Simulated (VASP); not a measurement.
CoW3: single point with PBE

The system is CoW3.

```
CELL_PARAMETERS angstrom
0.00000 3.10639 3.10639
3.10639 0.00000 3.10639
3.10639 3.10639 0.00000
ATOMIC_POSITIONS crystal
W 0.25000 0.25000 0.25000
W 0.75000 0.75000 0.75000
W 0.50000 0.50000 0.50000
Co 0.00000 0.00000 0.00000
```

```
Program                : VASP 6.6.1
Task                   : single point
Functional             : PBE
Potentials or basis    : VASP PAW PBE potentials, release 64 (W_sv, Co)
Cutoff                 : 520 eV
k mesh                 : 12 × 12 × 12
Occupations            : gaussian, width 0.1 eV
Spin                   : collinear spin, ferromagnetic start
Starting moments       : [0.0, 0.0, 0.0, 0.5] μB
Dipole correction      : no
Further INCAR settings : ALGO = Normal; EDIFF = 1e-07; NBANDS = 38
```

| Quantity | Value |
| --- | --- |
| Pressure | -1.5 GPa |
| Net moment | 0.00 μB per cell |
| Valence electrons inside the program's atomic spheres | W 11.99, 12.22 (each value once); Co 8.26 |

Levels at points of the mesh, in eV from the Fermi level:
Spin up:
| k point | band 23 | band 24 | band 25 | band 26 | band 27 | band 28 | band 29 | band 30 |
| --- | --- | --- | --- | --- | --- | --- | --- | --- |
| (0.00, 0.00, 0.00) | -1.43 | -1.43 | -0.30 | -0.30 | 3.10 | 3.10 | 3.43 | 3.43 |
| (0.50, 0.00, 0.00) | -2.50 | -2.50 | 0.19 | 0.19 | 0.95 | 0.95 | 1.28 | 2.74 |
| (0.50, 0.50, 0.00) | -0.66 | -0.56 | -0.56 | -0.31 | 0.77 | 0.77 | 0.94 | 1.76 |
Spin down:
| k point | band 24 | band 25 | band 26 | band 27 | band 28 | band 29 |
| --- | --- | --- | --- | --- | --- | --- |
| (0.00, 0.00, 0.00) | -1.43 | -0.30 | -0.30 | 3.10 | 3.10 | 3.43 |
| (0.50, 0.00, 0.00) | -2.50 | 0.19 | 0.19 | 0.95 | 0.95 | 1.28 |
| (0.50, 0.50, 0.00) | -0.56 | -0.56 | -0.31 | 0.77 | 0.77 | 0.94 |

It took 14 min on 1 thread of Intel Xeon 8481C, on a shared host, peak memory 0.4 GiB.

Caveat: spin-orbit coupling is left out, which moves the levels of the heavy elements.
